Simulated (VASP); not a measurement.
# HF (Pm-3m) in VASP: settings compared

The runs below take HF through single point, relaxation of cell and atoms, with PBEsol, r2SCAN+rVV10.

Everything below comes from runs of VASP 6.6.1. Logs are shortened: lines on timing, memory, paths and dates and some standing lists are left out, and cuts for length are marked.

### Step 1. The cell of the first run

Symmetry: Pm-3m, No. 221, cubic system. The conventional cell has a = 2.278 Å, b = 2.278 Å, c = 2.278 Å, α = 90.00°, β = 90.00°, γ = 90.00°. Within 2.6 Å of H (site symmetry m-3m) lie 8 F at 1.97 Å and 6 H at 2.28 Å. Within 2.6 Å of F (site symmetry m-3m) lie 8 H at 1.97 Å and 6 F at 2.28 Å.

### Step 2. Single point, PBEsol

INCAR reads:

```
SYSTEM = HF
PREC     = Accurate       ! precision mode
ENCUT    = 600            ! plane-wave cutoff, eV
EDIFF    = 1E-6           ! SCF threshold, eV
ISMEAR   = -1             ! smearing method
SIGMA    = 0.03           ! smearing width, eV
LREAL    = .False.        ! projectors in reciprocal space
LASPH    = .True.         ! aspherical terms in the spheres
NELM     = 120            ! most SCF steps
ALGO     = Normal         ! electronic algorithm
ISIF     = 2              ! what is computed and relaxed
LWAVE    = .False.        ! write WAVECAR
LCHARG   = .False.        ! write CHGCAR
GGA      = PS             ! functional
NBANDS   = 11             ! bands
GGA_COMPAT= .False.
```

KPOINTS reads:

```
Automatic mesh
0
Gamma
  8 8 8
  0 0 0
```

POSCAR reads:

```
HF
1.0
    2.2780462558      0.0000000000      0.0000000000
    0.0000000000      2.2780462558      0.0000000000
    0.0000000000      0.0000000000      2.2780462558
H F
1 1
Direct
    0.0000000000      0.0000000000      0.0000000000
    0.5000000000      0.5000000000      0.5000000000
```

Potentials or basis: VASP PAW PBE potentials, release 64 (H, F).

Launch:

```bash
> cat potpaw_PBE.64/H/POTCAR potpaw_PBE.64/F/POTCAR > POTCAR
> mpirun -np 1 vasp_std > vasp.out
```

OUTCAR:

```text
SYSTEM = HF
   PREC = Accurate
   ENCUT = 600
   EDIFF = 1E-6
   ISMEAR = -1
   LREAL = .False.
   LASPH = .True.
   NELM = 120
   ISIF = 2
   GGA = PS

 ion  position               nearest neighbor table
   1  0.000  0.000  0.000-
   2  0.500  0.500  0.500-

  LATTYP: Found a simple cubic cell.
 ALAT       =     2.2780462558

  Lattice vectors:

 A1 = (   2.2780462558,   0.0000000000,   0.0000000000)
 A2 = (   0.0000000000,   2.2780462558,   0.0000000000)
 A3 = (   0.0000000000,   0.0000000000,   2.2780462558)

Analysis of symmetry for initial positions (statically):
=====================================================================
 Subroutine PRICEL returns:
 Original cell was already a primitive cell.

 Routine SETGRP: Setting up the symmetry group for a
 simple cubic supercell.

 Subroutine GETGRP returns: Found 48 space group operations
 (whereof 48 operations were pure point group operations)
 out of a pool of 48 trial point group operations.

The static configuration has the point symmetry O_h .

Analysis of symmetry for dynamics (positions and initial velocities):
=====================================================================
 Subroutine PRICEL returns:
 Original cell was already a primitive cell.

 Routine SETGRP: Setting up the symmetry group for a
 simple cubic supercell.

 Subroutine GETGRP returns: Found 48 space group operations
 (whereof 48 operations were pure point group operations)
 out of a pool of 48 trial point group operations.

The dynamic configuration has the point symmetry O_h .

 Subroutine INISYM returns: Found 48 space group operations
 (whereof 48 operations are pure point group operations),
 and found     1 'primitive' translations

----------------------------------------------------------------------------------------

                                     Primitive cell

  volume of cell :      11.8219

  direct lattice vectors                    reciprocal lattice vectors
     2.278046256  0.000000000  0.000000000     0.438972649  0.000000000  0.000000000
     0.000000000  2.278046256  0.000000000     0.000000000  0.438972649  0.000000000
     0.000000000  0.000000000  2.278046256     0.000000000  0.000000000  0.438972649

  length of vectors
     2.278046256  2.278046256  2.278046256     0.438972649  0.438972649  0.438972649

  position of ions in fractional coordinates (direct lattice)
     0.000000000  0.000000000  0.000000000
     0.500000000  0.500000000  0.500000000

  ion indices of the primitive-cell ions
   primitive index   ion index
                 1           1
                 2           2

----------------------------------------------------------------------------------------

 KPOINTS: Automatic mesh

Automatic generation of k-mesh.
 Grid dimensions read from file:
 generate k-points for:    8    8    8

 Generating k-lattice:

  Cartesian coordinates                     Fractional coordinates (reciprocal lattice)
     0.054871581  0.000000000  0.000000000     0.125000000  0.000000000  0.000000000
     0.000000000  0.054871581  0.000000000     0.000000000  0.125000000  0.000000000
     0.000000000  0.000000000  0.054871581     0.000000000  0.000000000  0.125000000

  Length of vectors
     0.054871581  0.054871581  0.054871581

  Shift w.r.t. Gamma in fractional coordinates (k-lattice)
     0.000000000  0.000000000  0.000000000

 Subroutine IBZKPT returns following result:
 ===========================================

 Found     35 irreducible k-points:

 Following reciprocal coordinates:
            Coordinates               Weight
  0.000000  0.000000  0.000000      1.000000
  0.125000  0.000000  0.000000      6.000000
  0.250000  0.000000  0.000000      6.000000
  0.375000  0.000000  0.000000      6.000000
  0.500000  0.000000  0.000000      3.000000
  0.125000  0.125000  0.000000     12.000000
[... 16 lines left out ...]
  0.375000  0.375000  0.125000     24.000000
  0.500000  0.375000  0.125000     24.000000
 [... further k-points ...]
   k-points           NKPTS =     35   k-points in BZ     NKDIM =     35   number of bands    NBANDS=     11
   number of dos      NEDOS =    301   number of ions     NIONS =      2
   total plane-waves  NPLWV =   5832
   dimension x,y,z NGX =    18 NGY =   18 NGZ =   18
   dimension x,y,z NGXF=    36 NGYF=   36 NGZF=   36
   ions per type =               1   1
   NGX,Y,Z   is equivalent  to a cutoff of  13.14, 13.14, 13.14 a.u.
   NGXF,Y,Z  is equivalent  to a cutoff of  26.27, 26.27, 26.27 a.u.
 SYSTEM =  HF
   PREC   = accura    normal or accurate (medium, high low for compatibility)
   ISTART =      0    job   : 0-new  1-cont  2-samecut
   ICHARG =      2    charge: 1-file 2-atom 10-const
   ISPIN  =      1    spin polarized calculation?
   LNONCOLLINEAR =      F non collinear calculations
   LSORBIT =      F    spin-orbit coupling
   LASPH  =      T    aspherical Exc in radial PAW
   ENCUT  =  600.0 eV  44.10 Ry    6.64 a.u.   4.55  4.55  4.55*2*pi/ulx,y,z
   NELM   =    120;   NELMIN=  2; NELMDL= -5     # of ELM steps
   EDIFF  = 0.1E-05   stopping-criterion for ELM
   LREAL  =      F    real-space projection
   EDIFFG = 0.1E-04   stopping-criterion for IOM
   NSW    =      0    number of steps for IOM
   IBRION =     -1    ionic relax: 0-MD 1-quasi-New 2-CG
   NFREE  =      0    steps in history (QN), initial steepest desc. (CG)
   ISIF   =      2    stress and relaxation
   ISYM   =      2    0-nonsym 1-usesym 2-fastsym
   POTIM  = 0.5000    time-step for ionic-motion
   TEBEG  =    0.0;   TEEND  =   0.0 temperature during run
   PSTRESS=    0.0 pullay stress
   NELECT =       8.0000    total number of electrons
   NUPDOWN=      -1.0000    fix difference up-down
   EMIN   =  10.00;   EMAX   =-10.00  energy-range for DOS
   EFERMI =   0.00;   METHOD = LEGACY
   ISMEAR =    -1;   SIGMA  =   0.03  broadening in eV -4-tet -1-fermi 0-gaus
   EFERMI_NEDOS =   21; number of points for ismear=-14 and -15
   IALGO  =     38    algorithm
   IMIX   =      4    mixing-type and parameters
     AMIX     =   0.40;   BMIX     =  1.00
     AMIX_MAG =   1.60;   BMIX_MAG =  1.00
  volume/ion in A,a.u.               =       5.91        39.89
  Fermi-wavevector in a.u.,A,eV,Ry     =   1.437283  2.716071 28.106676  2.065782
  Thomas-Fermi vector in A             =   2.556378
   LORBIT       =      0    0 simple, 1 ext, 2 COOP (PROOUT), +10 PAW based schemes
   GGA     = PS    functional components
   LHFCALC =     F    Hartree Fock is set to
   AEXX    =    0.0000 exact exchange contribution
   IVDW    =     0    specifies the selected vdW correction
   LEPSILON=     F    determine dielectric tensor
   LRPA    =     F    only Hartree local field effects (RPA)
 non-spin polarized calculation
  energy-cutoff  :      600.00
  volume of cell :       11.82
 maximum number of plane-waves:       413
   NGX =  9   NGY =  9   NGZ =  9

 number of electron       8.0000014 magnetization

 Free energy of the ion-electron system (eV)
  ---------------------------------------------------
  ext. energy  EPLUGINS =         0.00000000
  ---------------------------------------------------
  free energy    TOTEN  =        -4.90468729 eV

  energy without entropy =       -4.90428302  energy(sigma->0) =       -4.90448515

 E-fermi :   0.5451     XC(G=0): -11.3021

 val. band max:        0.5025666557   @ k =   0.5000   0.5000   0.0000
 cond. band min:       1.4645072872   @ k =   0.5000   0.5000   0.0000
 fundamental gap:      0.9619406315
 Fermi energy:         0.5451252090

 k-point     1 :       0.0000    0.0000    0.0000
  band No.  band energies     occupation
      1     -22.4541      2.00000
      2      -0.4346      2.00000
      3      -0.4346      2.00000
      4      -0.4346      2.00000
      5      -0.2020      2.00000
      6      23.1918      0.00000
      7      23.1918      0.00000
      8      28.9627      0.00000
      9      30.2005      0.00000
     10      30.2005      0.00000
     11      30.2005      0.00000

 k-point     2 :       0.1250    0.0000    0.0000
  band No.  band energies     occupation
      1     -22.2726      2.00000
      2      -2.5014      2.00000
      3      -0.3599      2.00000
      4      -0.3599      2.00000
      5       1.5604      0.00000
      6      21.8107      0.00000
      7      23.6351      0.00000
      8      27.6058      0.00000
      9      29.9913      0.00000
     10      29.9913      0.00000
     11      34.2650      0.00000

 k-point     3 :       0.2500    0.0000    0.0000
  band No.  band energies     occupation
      1     -21.7995      2.00000
      2      -4.7504      2.00000
      3      -0.1752      2.00000
      4      -0.1752      2.00000
      5       3.2321      0.00000
      6      18.5338      0.00000
      7      24.9568      0.00000
      8      28.8764      0.00000
      9      29.4076      0.00000
     10      29.4076      0.00000
     11      39.6775      0.00000

 k-point     4 :       0.3750    0.0000    0.0000
  band No.  band energies     occupation
      1     -21.2633      2.00000
      2      -6.5198      2.00000
      3       0.0158      2.00000
      4       0.0158      2.00000
      5       4.7195      0.00000
      6      15.6247      0.00000
      7      27.0998      0.00000
      8      28.7311      0.00000
      9      28.7311      0.00000
     10      30.5741      0.00000
     11      34.8337      0.00000

 k-point     5 :       0.5000    0.0000    0.0000
  band No.  band energies     occupation
      1     -21.0172      2.00000
      2      -7.2059      2.00000
      3       0.0969      2.00000
      4       0.0969      2.00000
      5       5.4358      0.00000
      6      14.3869      0.00000
      7      28.4298      0.00000
      8      28.4298      0.00000
      9      29.1478      0.00000
     10      31.2914      0.00000
     11      31.8849      0.00000
[... 211 lines left out ...]
 k-point    21 :       0.3750    0.2500    0.1250
  band No.  band energies     occupation
      1     -20.6073      2.00000
      2      -5.2153      2.00000
      3      -2.2787      2.00000
      4      -0.4172      2.00000
      5       4.0373      0.00000
      6      17.7439      0.00000
      7      20.8894      0.00000
      8      25.6577      0.00000
      9      29.7838      0.00000
     10      34.9709      0.00000
     11      35.2231      0.00000

 k-point    22 :       0.5000    0.2500    0.1250
  band No.  band energies     occupation
      1     -20.4014      2.00000
      2      -5.7172      2.00000
      3      -2.0263      2.00000
      4      -0.3016      2.00000
      5       3.8858      0.00000
      6      17.0308      0.00000
      7      21.0154      0.00000
      8      26.2798      0.00000
      9      29.1287      0.00000
     10      34.6110      0.00000
     11      34.7482      0.00000

 k-point    23 :       0.3750    0.3750    0.1250
  band No.  band energies     occupation
      1     -20.2055      2.00000
      2      -4.4526      2.00000
      3      -3.4520      2.00000
      4      -0.2050      2.00000
      5       3.1196      0.00000
      6      18.5052      0.00000
      7      19.5712      0.00000
      8      25.7472      0.00000
      9      28.3145      0.00000
     10      34.6040      0.00000
     11      34.8005      0.00000

 k-point    24 :       0.5000    0.3750    0.1250
  band No.  band energies     occupation
      1     -20.0267      2.00000
      2      -4.5593      2.00000
      3      -3.3666      2.00000
      4      -0.1092      2.00000
      5       2.5638      0.00000
      6      18.4700      0.00000
      7      19.5572      0.00000
      8      25.9811      0.00000
      9      27.4043      0.00000
     10      34.4522      0.00000
     11      34.4873      0.00000

 [... further k-points ...]

------------------------ aborting loop because EDIFF is reached ----------------------------------------

  FORCE on cell =-STRESS in cart. coord.  units (eV):
  Direction    XX          YY          ZZ          XY          YZ          ZX
  --------------------------------------------------------------------------------------
  -------------------------------------------------------------------------------------
  Total       -0.0429821     -0.0429821     -0.0429821     -0.0000000     -0.0000000      0.0000000
  in kB       -5.8252013     -5.8252013     -5.8252013     -0.0000000     -0.0000000      0.0000000
  external PRESSURE =      -5.8252013 kB  Pullay stress =       0.0000000 kB

 VOLUME and BASIS-vectors are now :
 -----------------------------------------------------------------------------
  energy-cutoff  :      600.00
  volume of cell :       11.82
      direct lattice vectors                 reciprocal lattice vectors
     2.278046256  0.000000000  0.000000000     0.438972649  0.000000000  0.000000000
     0.000000000  2.278046256  0.000000000     0.000000000  0.438972649  0.000000000
     0.000000000  0.000000000  2.278046256     0.000000000  0.000000000  0.438972649

 POSITION                                       TOTAL-FORCE (eV/Angst)
 -----------------------------------------------------------------------------------
      0.00000      0.00000      0.00000         0.000000      0.000000      0.000000
      1.13902      1.13902      1.13902         0.000000      0.000000      0.000000
 -----------------------------------------------------------------------------------
    total drift:                                0.000000     -0.000000      0.000000

  FREE ENERGIE OF THE ION-ELECTRON SYSTEM (eV)
  ---------------------------------------------------
  free  energy   TOTEN  =        -4.9046872864 eV

  energy  without entropy=       -4.9042830195  energy(sigma->0) =       -4.90448515
```

It took 4.8 s on 1 thread of Intel Xeon 8481C, shared host; peak memory 0.11 GiB.

What came out:

```
Free energy            : -4.9047 eV
Pressure               : -0.6 GPa
Band gap on the k mesh : zero (bands 4 and 5 overlap by 0.70 eV)
```

Caveat: the nearest neighbours stand farther apart than a usual bond; the PAW data sets were made with another functional, which shifts forces and pressure a little.

### Step 3. Relaxation of cell and atoms, r2SCAN+rVV10

POSCAR is that of step 2.

INCAR.step1 reads:

```
SYSTEM = HF
PREC = Accurate ; ENCUT = 660
ISMEAR = -1 ; SIGMA = 0.03
LREAL = .False. ; LASPH = .True.
NELM = 120 ; GGA = PE
ALGO = Normal ; EDIFF = 1E-5
LWAVE = .True. ; LCHARG = .False.
GGA_COMPAT = .False. ; IBRION = 2
ISIF = 3 ; EDIFFG = -0.005
NELMIN = 4 ; NSW = 100
```

INCAR.step2 reads:

```
SYSTEM = HF
PREC = Accurate ; ENCUT = 660
EDIFF = 1E-7 ; ISMEAR = -1
SIGMA = 0.03 ; LREAL = .False.
LASPH = .True. ; NELM = 120
ALGO = Normal ; ISIF = 3
LWAVE = .False. ; LCHARG = .False.
METAGGA = R2SCAN ; LMIXTAU = .True.
LUSE_VDW = .True. ; IVDW_NL = 2
BPARAM = 11.95 ; CPARAM = 0.0093
IBRION = 2 ; NSW = 100
EDIFFG = -0.01 ; ISTART = 1
GGA_COMPAT = .False. ; NELMIN = 4
```

KPOINTS reads:

```
regular mesh
0
Gamma
  10 10 10
  0 0 0
```

Potentials or basis: VASP PAW PBE potentials, release 64 (H, F).

Launch:

```bash
> cat potpaw_PBE.64/H/POTCAR potpaw_PBE.64/F/POTCAR > POTCAR
> cp INCAR.step1 INCAR
> mpirun -np 1 vasp_std > vasp.out
> cp INCAR.step2 INCAR
> mpirun -np 1 vasp_std > vasp.out
```

It took 67 s on 1 thread of Intel Xeon 8481C, shared host; peak memory 0.17 GiB.

The run converged. Its results:

- Free energy: -5.6799 eV
- Relaxed volume: 5.90 Å³/atom
- Relaxed cell: a = 2.277 Å, b = 2.277 Å, c = 2.277 Å, α = 90.00°, β = 90.00°, γ = 90.00°
- Space group after relaxing (to 0.1 Å): Pm-3m (No. 221)
- Energy gained by relaxing: 0.0 meV/atom
- Ionic steps: 2
- Pressure after relaxing: -0.1 GPa
- Band gap on the k mesh: zero (bands 4 and 5 overlap by 0.32 eV)

Final structure:
```
H F
1.0
     2.27671    0.00000    0.00000
     0.00000    2.27671    0.00000
     0.00000    0.00000    2.27671
H F
1 1
Direct
  0.00000 0.00000 0.00000
  0.50000 0.50000 0.50000
```

Levels at points of the mesh, in eV from the Fermi level:
| k point | band 1 | band 2 | band 3 | band 4 | band 5 | band 6 | band 7 | band 8 |
| --- | --- | --- | --- | --- | --- | --- | --- | --- |
| (0.00, 0.00, 0.00) | -24.26 | -1.02 | -1.02 | -1.02 | -0.38 | 24.29 | 24.29 | 30.10 |
| (0.50, 0.00, 0.00) | -22.88 | -7.77 | -0.47 | -0.47 | 5.29 | 15.24 | 29.49 | 29.49 |
| (0.50, 0.50, 0.00) | -21.87 | -4.65 | -4.65 | -0.06 | 1.29 | 20.89 | 20.89 | 26.63 |
| (0.50, 0.50, 0.50) | -21.01 | -3.42 | -3.42 | -3.42 | 4.35 | 16.45 | 16.45 | 16.45 |

Caveat: the nearest neighbours stand farther apart than a usual bond; semilocal functionals underestimate gaps, and a narrow one can read as zero; the PAW data sets were made with another functional, which shifts forces and pressure a little.

(Part 1 of 2 ends here.)

The gap in the log of VASP goes by the Fermi energy; the results here count the filled bands.